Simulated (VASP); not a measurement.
# GePt (Pnma) in VASP: single point with PBE

Aim: the single point of GePt with PBE.

All numbers are computed with VASP 6.6.1; they aren't measurements. Logs are shortened: lines on timing, memory, paths and dates and some standing lists are left out, and cuts for length are marked.

### 1 The cell of the first run

Symmetry: Pnma, No. 62, orthorhombic system. The conventional cell has a = 5.827 Å, b = 3.745 Å, c = 6.191 Å, α = 90.00°, β = 90.00°, γ = 90.00°. Within 3.3 Å of Ge (site symmetry m) lie 6 Pt at 2.51 to 2.70 Å and 2 Ge at 3.07 Å. Pt (site symmetry m) has 6 Ge at 2.51 to 2.70 Å and 4 Pt at 3.00 to 3.04 Å within 3.3 Å.

### 2 Single point, PBE

Contents of INCAR:

```
SYSTEM = GePt
PREC = Accurate
ENCUT = 520
EDIFF = 1E-6
ISMEAR = 0
SIGMA = 0.15
LREAL = .False.
LASPH = .True.
NELM = 80
ALGO = Normal
ISIF = 2
LWAVE = .False.
LCHARG = .False.
GGA = PE
NBANDS = 58
```

Contents of KPOINTS:

```
regular mesh
0
Gamma
  8 10 6
  0 0 0
```

Contents of POSCAR:

```
GePt
1.0
    5.8271351779      0.0000000000      0.0000000000
    0.0000000000      3.7445187409      0.0000000000
    0.0000000000      0.0000000000      6.1905450784
Ge Pt
4 4
Direct
    0.8132301603      0.7500000000      0.5874912880
    0.1867698397      0.2500000000      0.4125087120
    0.6867698397      0.2500000000      0.0874912880
    0.3132301603      0.7500000000      0.9125087120
    0.0017840210      0.7500000000      0.1930138331
    0.9982159790      0.2500000000      0.8069861669
    0.4982159790      0.2500000000      0.6930138331
    0.5017840210      0.7500000000      0.3069861669
```

Potentials or basis: VASP PAW PBE potentials, release 64 (Ge_d, Pt).

The run is started by

```
> cat potpaw_PBE.64/Ge_d/POTCAR potpaw_PBE.64/Pt/POTCAR > POTCAR
> mpirun -np 1 vasp_std > vasp.out
```

OUTCAR:

```text
SYSTEM = GePt
   PREC = Accurate
   ENCUT = 520
   EDIFF = 1E-6
   ISMEAR = 0
   LREAL = .False.
   LASPH = .True.
   NELM = 80
   ISIF = 2
   GGA = PE

 ion  position               nearest neighbor table
   1  0.813  0.750  0.587-   8 2.51   6 2.55   6 2.55   5 2.68   7 2.70   7 2.70
   2  0.187  0.250  0.413-   7 2.51   5 2.55   5 2.55   6 2.68   8 2.70   8 2.70
   3  0.687  0.250  0.087-   6 2.51   8 2.55   8 2.55   7 2.68   5 2.70   5 2.70
   4  0.313  0.750  0.913-   5 2.51   7 2.55   7 2.55   8 2.68   6 2.70   6 2.70
   5  0.002  0.750  0.193-   4 2.51   2 2.55   2 2.55   1 2.68   3 2.70   3 2.70   8 3.00   8 3.00
                             6 3.04   6 3.04
   6  0.998  0.250  0.807-   3 2.51   1 2.55   1 2.55   2 2.68   4 2.70   4 2.70   7 3.00   7 3.00
                             5 3.04   5 3.04
   7  0.498  0.250  0.693-   2 2.51   4 2.55   4 2.55   3 2.68   1 2.70   1 2.70   6 3.00   6 3.00
                             8 3.04   8 3.04
   8  0.502  0.750  0.307-   1 2.51   3 2.55   3 2.55   4 2.68   2 2.70   2 2.70   5 3.00   5 3.00
                             7 3.04   7 3.04

  LATTYP: Found a simple orthorhombic cell.
 ALAT       =     3.7445187409
 B/A-ratio  =     1.5561773304
 C/A-ratio  =     1.6532284939

  Lattice vectors:

 A1 = (   0.0000000000,  -3.7445187409,   0.0000000000)
 A2 = (   5.8271351779,   0.0000000000,   0.0000000000)
 A3 = (   0.0000000000,   0.0000000000,   6.1905450784)

Analysis of symmetry for initial positions (statically):
=====================================================================
 Subroutine PRICEL returns:
 Original cell was already a primitive cell.

 Routine SETGRP: Setting up the symmetry group for a
 simple orthorhombic supercell.

 Subroutine GETGRP returns: Found  8 space group operations
 (whereof  2 operations were pure point group operations)
 out of a pool of  8 trial point group operations.

The static configuration has the point symmetry S_2 .
 The point group associated with its full space group is D_2h.

Analysis of symmetry for dynamics (positions and initial velocities):
=====================================================================
 Subroutine PRICEL returns:
 Original cell was already a primitive cell.

 Routine SETGRP: Setting up the symmetry group for a
 simple orthorhombic supercell.

 Subroutine GETGRP returns: Found  8 space group operations
 (whereof  2 operations were pure point group operations)
 out of a pool of  8 trial point group operations.

The dynamic configuration has the point symmetry S_2 .
 The point group associated with its full space group is D_2h.

 Subroutine INISYM returns: Found  8 space group operations
 (whereof  2 operations are pure point group operations),
 and found     1 'primitive' translations

----------------------------------------------------------------------------------------

                                     Primitive cell

  volume of cell :     135.0766

  direct lattice vectors                    reciprocal lattice vectors
     5.827135178  0.000000000  0.000000000     0.171610915  0.000000000  0.000000000
     0.000000000  3.744518741  0.000000000     0.000000000  0.267057016  0.000000000
     0.000000000  0.000000000  6.190545078     0.000000000  0.000000000  0.161536664

  length of vectors
     5.827135178  3.744518741  6.190545078     0.171610915  0.267057016  0.161536664

  position of ions in fractional coordinates (direct lattice)
     0.813230160  0.750000000  0.587491288
     0.186769840  0.250000000  0.412508712
     0.686769840  0.250000000  0.087491288
     0.313230160  0.750000000  0.912508712
     0.001784021  0.750000000  0.193013833
     0.998215979  0.250000000  0.806986167
     0.498215979  0.250000000  0.693013833
     0.501784021  0.750000000  0.306986167

  ion indices of the primitive-cell ions
   primitive index   ion index
                 1           1
                 2           2
                 3           3
                 4           4
                 5           5
                 6           6
                 7           7
                 8           8

----------------------------------------------------------------------------------------

 KPOINTS: regular mesh

Automatic generation of k-mesh.
 Grid dimensions read from file:
 generate k-points for:    8   10    6

 Generating k-lattice:

  Cartesian coordinates                     Fractional coordinates (reciprocal lattice)
     0.021451364  0.000000000  0.000000000     0.125000000  0.000000000  0.000000000
     0.000000000  0.026705702  0.000000000     0.000000000  0.100000000  0.000000000
     0.000000000  0.000000000  0.026922777     0.000000000  0.000000000  0.166666667

  Length of vectors
     0.021451364  0.026705702  0.026922777

  Shift w.r.t. Gamma in fractional coordinates (k-lattice)
     0.000000000  0.000000000  0.000000000

 Subroutine IBZKPT returns following result:
 ===========================================

 Found    120 irreducible k-points:

 Following reciprocal coordinates:
            Coordinates               Weight
  0.000000  0.000000  0.000000      1.000000
  0.125000  0.000000  0.000000      2.000000
  0.250000  0.000000  0.000000      2.000000
  0.375000  0.000000  0.000000      2.000000
  0.500000  0.000000  0.000000      1.000000
  0.000000  0.100000  0.000000      2.000000
[... 16 lines left out ...]
  0.250000  0.400000  0.000000      4.000000
  0.375000  0.400000  0.000000      4.000000
 [... further k-points ...]
   k-points           NKPTS =    120   k-points in BZ     NKDIM =    120   number of bands    NBANDS=     58
   number of dos      NEDOS =    301   number of ions     NIONS =      8
   total plane-waves  NPLWV =  64512
   dimension x,y,z NGX =    48 NGY =   28 NGZ =   48
   dimension x,y,z NGXF=    96 NGYF=   56 NGZF=   96
   ions per type =               4   4
   NGX,Y,Z   is equivalent  to a cutoff of  13.69, 12.43, 12.89 a.u.
   NGXF,Y,Z  is equivalent  to a cutoff of  27.39, 24.86, 25.78 a.u.
 SYSTEM =  GePt
   PREC   = accura    normal or accurate (medium, high low for compatibility)
   ISTART =      0    job   : 0-new  1-cont  2-samecut
   ICHARG =      2    charge: 1-file 2-atom 10-const
   ISPIN  =      1    spin polarized calculation?
   LNONCOLLINEAR =      F non collinear calculations
   LSORBIT =      F    spin-orbit coupling
   LASPH  =      T    aspherical Exc in radial PAW
   ENCUT  =  520.0 eV  38.22 Ry    6.18 a.u.  10.83  6.96 11.51*2*pi/ulx,y,z
   NELM   =     80;   NELMIN=  2; NELMDL= -5     # of ELM steps
   EDIFF  = 0.1E-05   stopping-criterion for ELM
   LREAL  =      F    real-space projection
   EDIFFG = 0.1E-04   stopping-criterion for IOM
   NSW    =      0    number of steps for IOM
   IBRION =     -1    ionic relax: 0-MD 1-quasi-New 2-CG
   NFREE  =      0    steps in history (QN), initial steepest desc. (CG)
   ISIF   =      2    stress and relaxation
   ISYM   =      2    0-nonsym 1-usesym 2-fastsym
   POTIM  = 0.5000    time-step for ionic-motion
   TEBEG  =    0.0;   TEEND  =   0.0 temperature during run
   PSTRESS=    0.0 pullay stress
   NELECT =      96.0000    total number of electrons
   NUPDOWN=      -1.0000    fix difference up-down
   EMIN   =  10.00;   EMAX   =-10.00  energy-range for DOS
   EFERMI =   0.00;   METHOD = LEGACY
   ISMEAR =     0;   SIGMA  =   0.15  broadening in eV -4-tet -1-fermi 0-gaus
   EFERMI_NEDOS =   21; number of points for ismear=-14 and -15
   IALGO  =     38    algorithm
   IMIX   =      4    mixing-type and parameters
     AMIX     =   0.40;   BMIX     =  1.00
     AMIX_MAG =   1.60;   BMIX_MAG =  1.00
  volume/ion in A,a.u.               =      16.88       113.94
  Fermi-wavevector in a.u.,A,eV,Ry     =   1.460961  2.760816 29.040365  2.134407
  Thomas-Fermi vector in A             =   2.577349
   LORBIT       =      0    0 simple, 1 ext, 2 COOP (PROOUT), +10 PAW based schemes
   GGA     = PE    functional components
   LHFCALC =     F    Hartree Fock is set to
   AEXX    =    0.0000 exact exchange contribution
   IVDW    =     0    specifies the selected vdW correction
   LEPSILON=     F    determine dielectric tensor
   LRPA    =     F    only Hartree local field effects (RPA)
 non-spin polarized calculation
 Gauss-broadening in eV      SIGMA  =   0.15
  energy-cutoff  :      520.00
  volume of cell :      135.08
 maximum number of plane-waves:      3676
 NGX is ok and might be reduce to    48

 number of electron      95.9999964 magnetization

 Free energy of the ion-electron system (eV)
  ---------------------------------------------------
  ext. energy  EPLUGINS =         0.00000000
  ---------------------------------------------------
  free energy    TOTEN  =       -46.19095411 eV

  energy without entropy =      -46.16539868  energy(sigma->0) =      -46.17817639

 E-fermi :   9.0680     XC(G=0): -12.2105

 val. band max:        9.0675162601   @ k =   0.1250   0.4000   0.3333
 cond. band min:       9.0687523934   @ k =   0.2500   0.0000   0.1667
 fundamental gap:      0.0012361332
 Fermi energy:         9.0679881115

 k-point     1 :       0.0000    0.0000    0.0000
  band No.  band energies     occupation
      1     -16.0280      2.00000
      2     -16.0210      2.00000
      3     -16.0209      2.00000
      4     -16.0180      2.00000
      5     -16.0076      2.00000
      6     -15.9976      2.00000
[... 50 lines left out ...]
     57      14.0996      0.00000
     58      14.5216      0.00000

 k-point     2 :       0.1250    0.0000    0.0000
  band No.  band energies     occupation
      1     -16.0276      2.00000
      2     -16.0211      2.00000
      3     -16.0207      2.00000
      4     -16.0179      2.00000
      5     -16.0074      2.00000
      6     -15.9980      2.00000
[... 50 lines left out ...]
     57      14.6291      0.00000
     58      14.6558      0.00000
[... 1279 lines left out ...]
     57      13.7468      0.00000
     58      15.1438      0.00000

 k-point    24 :       0.3750    0.4000    0.0000
  band No.  band energies     occupation
      1     -16.0208      2.00000
      2     -16.0202      2.00000
      3     -16.0120      2.00000
      4     -16.0118      2.00000
      5     -16.0045      2.00000
      6     -16.0016      2.00000
[... 50 lines left out ...]
     57      14.5028      0.00000
     58      15.0257      0.00000

 [... further k-points ...]

------------------------ aborting loop because EDIFF is reached ----------------------------------------

  FORCE on cell =-STRESS in cart. coord.  units (eV):
  Direction    XX          YY          ZZ          XY          YZ          ZX
  --------------------------------------------------------------------------------------
  -------------------------------------------------------------------------------------
  Total        0.0070059     -0.0047630     -0.1225874     -0.0000000      0.0000000      0.0000000
  in kB        0.0830989     -0.0564957     -1.4540400     -0.0000000      0.0000000      0.0000000
  external PRESSURE =      -0.4758122 kB  Pullay stress =       0.0000000 kB

 VOLUME and BASIS-vectors are now :
 -----------------------------------------------------------------------------
  energy-cutoff  :      520.00
  volume of cell :      135.08
      direct lattice vectors                 reciprocal lattice vectors
     5.827135178  0.000000000  0.000000000     0.171610915  0.000000000  0.000000000
     0.000000000  3.744518741  0.000000000     0.000000000  0.267057016  0.000000000
     0.000000000  0.000000000  6.190545078     0.000000000  0.000000000  0.161536664

 POSITION                                       TOTAL-FORCE (eV/Angst)
 -----------------------------------------------------------------------------------
      4.73880      2.80839      3.63689         0.000627      0.000000      0.001023
      1.08833      0.93613      2.55365        -0.000627     -0.000000     -0.001023
      4.00190      0.93613      0.54162        -0.000627     -0.000000      0.001023
      1.82523      2.80839      5.64893         0.000627     -0.000000     -0.001023
      0.01040      2.80839      1.19486        -0.005947     -0.000000     -0.008723
      5.81674      0.93613      4.99568         0.005947     -0.000000      0.008723
      2.90317      0.93613      4.29013         0.005947     -0.000000     -0.008723
      2.92396      2.80839      1.90041        -0.005947     -0.000000      0.008723
 -----------------------------------------------------------------------------------
    total drift:                               -0.000000      0.000000      0.000000

  FREE ENERGIE OF THE ION-ELECTRON SYSTEM (eV)
  ---------------------------------------------------
  free  energy   TOTEN  =       -46.1909541053 eV

  energy  without entropy=      -46.1653986751  energy(sigma->0) =      -46.17817639
```

It took 6 min on 1 thread of Intel Xeon 6975P-C (Granite Rapids), shared host; peak memory 0.74 GiB.

Results:

```yaml
Free_energy: -46.1910 eV
Pressure: 0.0 GPa
Largest_force: 0.011 eV/Å
Band_gap_on_the_k_mesh: zero (bands 48 and 49 overlap by 1.39 eV)
```

Forces on the atoms (eV/Å):
```
Ge   0.001  0.000  0.001
Ge  -0.001  0.000 -0.001
Ge  -0.001  0.000  0.001
Ge   0.001  0.000 -0.001
Pt  -0.006  0.000 -0.009
Pt   0.006  0.000  0.009
Pt   0.006  0.000 -0.009
Pt  -0.006  0.000  0.009
```

Stress tensor (GPa, compression positive):
```
 0.01  0.00  0.00
 0.00 -0.01  0.00
 0.00  0.00 -0.15
```

Caveat: spin-orbit coupling is left out, which moves the levels of the heavy elements.
